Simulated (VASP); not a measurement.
# TaS2 (v_ha.b) in VASP: single point with PBEsol+D3(BJ)

Aim: the single point of TaS2 (v_ha.b) with PBEsol+D3(BJ).

Everything below comes from runs of VASP 6.6.1. Logs are shortened: lines on timing, memory, paths and dates and some standing lists are left out, and cuts for length are marked.

## Step 1: The cell of the first run

The cell holds a slab with vacuum, 3 atoms: a = 3.240 Å, b = 3.240 Å, c = 24.680 Å, α = 90.00°, β = 90.00°, γ = 120.00°.

## Step 2: Single point, PBEsol+D3(BJ)

Input file INCAR:

```
ALGO = Normal
DIPOL = 0.5 0.5 0.624
EDIFF = 1E-6
ENCUT = 400
GGA = PS
GGA_COMPAT = False
IDIPOL = 3
ISIF = 2
ISMEAR = 0
IVDW = 12
LASPH = True
LCHARG = False
LDIPOL = True
LREAL = False
LWAVE = False
NBANDS = 18
NELM = 120
NELMDL = -8
PREC = Accurate
SIGMA = 0.04
```

Input file KPOINTS:

```
k-points
0
Gamma
  12 12 1
```

Input file POSCAR:

```
TaS2
1.0
    3.2404358972      0.0000000000      0.0000000000
   -1.6202179486      2.8062998063      0.0000000000
    0.0000000000      0.0000000000     24.6800000000
S Ta
2 1
Direct
    0.3333333333      0.6666666667      0.5608016824
    0.3333333333      0.6666666667      0.6882324892
    0.6666666667      0.3333333333      0.6243983128
```

Potentials or basis: VASP PAW PBE potentials, release 64 (S, Ta_pv).

Run with:

```console
$ cat potpaw_PBE.64/S/POTCAR potpaw_PBE.64/Ta_pv/POTCAR > POTCAR
$ mpirun -np 1 vasp_std > vasp.out
```

OUTCAR:

```text
EDIFF = 1E-6
   ENCUT = 400
   GGA = PS
   ISIF = 2
   ISMEAR = 0
   IVDW = 12
   LASPH = True
   LREAL = False
   NELM = 120
   NELMDL = -8
   PREC = Accurate
 IVDW          = 12

 ion  position               nearest neighbor table
   1  0.333  0.667  0.561-   3 2.44   3 2.44   3 2.44
   2  0.333  0.667  0.688-   3 2.45   3 2.45   3 2.45
   3  0.667  0.333  0.624-   1 2.44   1 2.44   1 2.44   2 2.45   2 2.45   2 2.45

  LATTYP: Found a hexagonal cell.
 ALAT       =     3.2404358972
 C/A-ratio  =     7.6162592882

  Lattice vectors:

 A1 = (   3.2404358972,   0.0000000000,   0.0000000000)
 A2 = (  -1.6202179486,   2.8062998063,   0.0000000000)
 A3 = (   0.0000000000,   0.0000000000,  24.6800000000)

Analysis of symmetry for initial positions (statically):
=====================================================================
 Subroutine PRICEL returns:
 Original cell was already a primitive cell.

 Routine SETGRP: Setting up the symmetry group for a
 hexagonal supercell.

 Subroutine GETGRP returns: Found  6 space group operations
 (whereof  6 operations were pure point group operations)
 out of a pool of 24 trial point group operations.

The static configuration has the point symmetry C_3v.

Analysis of symmetry for dynamics (positions and initial velocities):
=====================================================================
 Subroutine PRICEL returns:
 Original cell was already a primitive cell.

 Routine SETGRP: Setting up the symmetry group for a
 hexagonal supercell.

 Subroutine GETGRP returns: Found  6 space group operations
 (whereof  6 operations were pure point group operations)
 out of a pool of 24 trial point group operations.

The dynamic configuration has the point symmetry C_3v.

 Subroutine INISYM returns: Found  6 space group operations
 (whereof  6 operations are pure point group operations),
 and found     1 'primitive' translations

----------------------------------------------------------------------------------------

                                     Primitive cell

  volume of cell :     224.4309

  direct lattice vectors                    reciprocal lattice vectors
     3.240435897  0.000000000  0.000000000     0.308600457  0.178170557  0.000000000
    -1.620217949  2.806299806  0.000000000     0.000000000  0.356341114  0.000000000
     0.000000000  0.000000000 24.680000000     0.000000000  0.000000000  0.040518639

  length of vectors
     3.240435897  3.240435897 24.680000000     0.356341114  0.356341114  0.040518639

  position of ions in fractional coordinates (direct lattice)
     0.333333333  0.666666667  0.560801682
     0.333333333  0.666666667  0.688232489
     0.666666667  0.333333333  0.624398313

  ion indices of the primitive-cell ions
   primitive index   ion index
                 1           1
                 2           2
                 3           3

----------------------------------------------------------------------------------------

 KPOINTS: k-points

Automatic generation of k-mesh.
 Grid dimensions read from file:
 generate k-points for:   12   12    1

 Generating k-lattice:

  Cartesian coordinates                     Fractional coordinates (reciprocal lattice)
     0.025716705  0.014847546  0.000000000     0.083333333 -0.000000000  0.000000000
     0.000000000  0.029695093  0.000000000     0.000000000  0.083333333  0.000000000
     0.000000000  0.000000000  0.040518639     0.000000000  0.000000000  1.000000000

  Length of vectors
     0.029695093  0.029695093  0.040518639

  Shift w.r.t. Gamma in fractional coordinates (k-lattice)
     0.000000000  0.000000000  0.000000000

 Subroutine IBZKPT returns following result:
 ===========================================

 Found     19 irreducible k-points:

 Following reciprocal coordinates:
            Coordinates               Weight
  0.000000  0.000000  0.000000      1.000000
  0.083333  0.000000  0.000000      6.000000
  0.166667  0.000000  0.000000      6.000000
  0.250000 -0.000000  0.000000      6.000000
  0.333333  0.000000  0.000000      6.000000
  0.416667  0.000000  0.000000      6.000000
[... 11 lines left out ...]
  0.333333  0.250000  0.000000     12.000000
  0.333333  0.333333  0.000000      2.000000
   k-points           NKPTS =     19   k-points in BZ     NKDIM =     19   number of bands    NBANDS=     18
   number of dos      NEDOS =    301   number of ions     NIONS =      3
   total plane-waves  NPLWV =  93312
   dimension x,y,z NGX =    24 NGY =   24 NGZ =  162
   dimension x,y,z NGXF=    48 NGYF=   48 NGZF=  324
   ions per type =               2   1
   NGX,Y,Z   is equivalent  to a cutoff of  12.31, 12.31, 10.91 a.u.
   NGXF,Y,Z  is equivalent  to a cutoff of  24.63, 24.63, 21.82 a.u.
 SYSTEM =  unknown system
   PREC   = accura    normal or accurate (medium, high low for compatibility)
   ISTART =      0    job   : 0-new  1-cont  2-samecut
   ICHARG =      2    charge: 1-file 2-atom 10-const
   ISPIN  =      1    spin polarized calculation?
   LNONCOLLINEAR =      F non collinear calculations
   LSORBIT =      F    spin-orbit coupling
   LASPH  =      T    aspherical Exc in radial PAW
   ENCUT  =  400.0 eV  29.40 Ry    5.42 a.u.   5.28  5.28 40.25*2*pi/ulx,y,z
   NELM   =    120;   NELMIN=  2; NELMDL= -8     # of ELM steps
   EDIFF  = 0.1E-05   stopping-criterion for ELM
   LREAL  =      F    real-space projection
   EDIFFG = 0.1E-04   stopping-criterion for IOM
   NSW    =      0    number of steps for IOM
   IBRION =     -1    ionic relax: 0-MD 1-quasi-New 2-CG
   NFREE  =      0    steps in history (QN), initial steepest desc. (CG)
   ISIF   =      2    stress and relaxation
   ISYM   =      2    0-nonsym 1-usesym 2-fastsym
   POTIM  = 0.5000    time-step for ionic-motion
   TEBEG  =    0.0;   TEEND  =   0.0 temperature during run
   PSTRESS=    0.0 pullay stress
   NELECT =      23.0000    total number of electrons
   NUPDOWN=      -1.0000    fix difference up-down
   EMIN   =  10.00;   EMAX   =-10.00  energy-range for DOS
   EFERMI =   0.00;   METHOD = LEGACY
   ISMEAR =     0;   SIGMA  =   0.04  broadening in eV -4-tet -1-fermi 0-gaus
   EFERMI_NEDOS =   21; number of points for ismear=-14 and -15
   IALGO  =     38    algorithm
   IMIX   =      4    mixing-type and parameters
     AMIX     =   0.40;   BMIX     =  1.00
     AMIX_MAG =   1.60;   BMIX_MAG =  1.00
  volume/ion in A,a.u.               =      74.81       504.84
  Fermi-wavevector in a.u.,A,eV,Ry     =   0.766108  1.447734  7.985547  0.586921
  Thomas-Fermi vector in A             =   1.866375
   LORBIT       =      0    0 simple, 1 ext, 2 COOP (PROOUT), +10 PAW based schemes
   GGA     = PS    functional components
   LHFCALC =     F    Hartree Fock is set to
   AEXX    =    0.0000 exact exchange contribution
   IVDW    =    12    specifies the selected vdW correction
   LEPSILON=     F    determine dielectric tensor
   LRPA    =     F    only Hartree local field effects (RPA)
 non-spin polarized calculation
 Gauss-broadening in eV      SIGMA  =   0.04
  energy-cutoff  :      400.00
  volume of cell :      224.43
 maximum number of plane-waves:      4100
 NGX is ok and might be reduce to    24
   NGX = 11   NGY = 11   NGZ = 81

 dipolmoment           0.000000      0.000000     -0.000001 electrons x Angstroem

 number of electron      23.0000005 magnetization

 dipolmoment           0.000000      0.000000      0.000712 electrons x Angstroem

 Free energy of the ion-electron system (eV)
  ---------------------------------------------------
  ext. energy  EPLUGINS =         0.00000000
  ---------------------------------------------------
  free energy    TOTEN  =       -24.56471562 eV

  energy without entropy =      -24.56287818  energy(sigma->0) =      -24.56379690

 E-fermi :  -3.2491     XC(G=0):  -3.0647

 val. band max:       -3.2676750340   @ k =   0.2500  -0.0000   0.0000
 cond. band min:      -3.1209783917   @ k =   0.3333   0.1667   0.0000
 fundamental gap:      0.1466966423
 Fermi energy:        -3.2490882726

 k-point     1 :       0.0000    0.0000    0.0000
  band No.  band energies     occupation
      1     -37.4905      2.00000
      2     -37.3058      2.00000
      3     -37.3058      2.00000
      4     -17.4306      2.00000
      5     -15.7954      2.00000
      6      -9.0459      2.00000
[... 10 lines left out ...]
     17       1.8550      0.00000
     18       2.4563      0.00000

 k-point     2 :       0.0833    0.0000    0.0000
  band No.  band energies     occupation
      1     -37.4852      2.00000
      2     -37.3340      2.00000
      3     -37.3122      2.00000
      4     -17.3191      2.00000
      5     -15.7607      2.00000
      6      -8.9119      2.00000
[... 10 lines left out ...]
     17       2.2776      0.00000
     18       2.5923      0.00000

 k-point     3 :       0.1667    0.0000    0.0000
  band No.  band energies     occupation
      1     -37.4705      2.00000
      2     -37.4103      2.00000
      3     -37.3296      2.00000
      4     -17.0031      2.00000
      5     -15.6621      2.00000
      6      -8.5493      2.00000
[... 10 lines left out ...]
     17       2.8671      0.00000
     18       2.9813      0.00000

 k-point     4 :       0.2500   -0.0000    0.0000
  band No.  band energies     occupation
      1     -37.5127      2.00000
      2     -37.4503      2.00000
      3     -37.3532      2.00000
      4     -16.5386      2.00000
      5     -15.5182      2.00000
      6      -8.1725      2.00000
[... 270 lines left out ...]
      4     -15.4426      2.00000
      5     -15.1630      2.00000
      6      -8.3811      2.00000
[... 10 lines left out ...]
     17       4.1337      0.00000
     18       5.0969      0.00000

 k-point    18 :       0.3333    0.2500    0.0000
  band No.  band energies     occupation
      1     -37.6423      2.00000
      2     -37.5183      2.00000
      3     -37.4023      2.00000
      4     -15.2088      2.00000
      5     -15.0819      2.00000
      6      -8.3453      2.00000
[... 10 lines left out ...]
     17       3.6711      0.00000
     18       4.9572      0.00000

 k-point    19 :       0.3333    0.3333    0.0000
  band No.  band energies     occupation
      1     -37.6117      2.00000
      2     -37.5659      2.00000
      3     -37.3996      2.00000
      4     -15.1241      2.00000
      5     -15.0467      2.00000
      6      -8.3990      2.00000
[... 10 lines left out ...]
     17       3.9499      0.00000
     18       4.3638      0.00000

------------------------ aborting loop because EDIFF is reached ----------------------------------------

 vacuum level on the upper side and lower side of the slab       (xc-potential included)        -0.000        -0.014

 Edisp (eV)   -0.73122

 E8    (eV) :    -0.4978

  FORCE on cell =-STRESS in cart. coord.  units (eV):
  Direction    XX          YY          ZZ          XY          YZ          ZX
  --------------------------------------------------------------------------------------
  -------------------------------------------------------------------------------------
  Total       1.08947     1.08947     0.08732     0.00000     0.00000    -0.00000
  in kB       7.77759     7.77759     0.62337     0.00000     0.00000    -0.00000
  external pressure =        5.39 kB  Pullay stress =        0.00 kB

 VOLUME and BASIS-vectors are now :
 -----------------------------------------------------------------------------
  energy-cutoff  :      400.00
  volume of cell :      224.43
      direct lattice vectors                 reciprocal lattice vectors
     3.240435897  0.000000000  0.000000000     0.308600457  0.178170557  0.000000000
    -1.620217949  2.806299806  0.000000000     0.000000000  0.356341114  0.000000000
     0.000000000  0.000000000 24.680000000     0.000000000  0.000000000  0.040518639

 POSITION                                       TOTAL-FORCE (eV/Angst)
 -----------------------------------------------------------------------------------
     -0.00000      1.87087     13.84059         0.000000      0.000000     -0.073411
     -0.00000      1.87087     16.98558        -0.000000      0.000000     -0.000918
      1.62022      0.93543     15.41015        -0.000000     -0.000000      0.074328
 -----------------------------------------------------------------------------------
    total drift:                                0.000000     -0.000000     -0.000081

  FREE ENERGIE OF THE ION-ELECTRON SYSTEM (eV)
  ---------------------------------------------------
  free  energy   TOTEN  =       -25.2959381113 eV

  energy  without entropy=      -25.2941006716  energy(sigma->0) =      -25.29501939

 vacuum level on the upper side and lower side of the slab         2.685         2.672
```

Wall time 2.3 min (1 thread of AMD EPYC 7R13, shared host); peak memory 0.28 GiB.

What came out:

| Quantity | Value |
| --- | --- |
| Free energy | -25.2959 eV |
| Largest force | 0.074 eV/Å |
| Dispersion energy per atom | -0.244 eV |

Forces on the atoms (eV/Å):
```
S    0.000  0.000 -0.073
S    0.000  0.000 -0.001
Ta   0.000  0.000  0.074
```

Caveat: the PAW data sets were made with another functional, which shifts forces and pressure a little; spin-orbit coupling is left out, which moves the levels of the heavy elements.
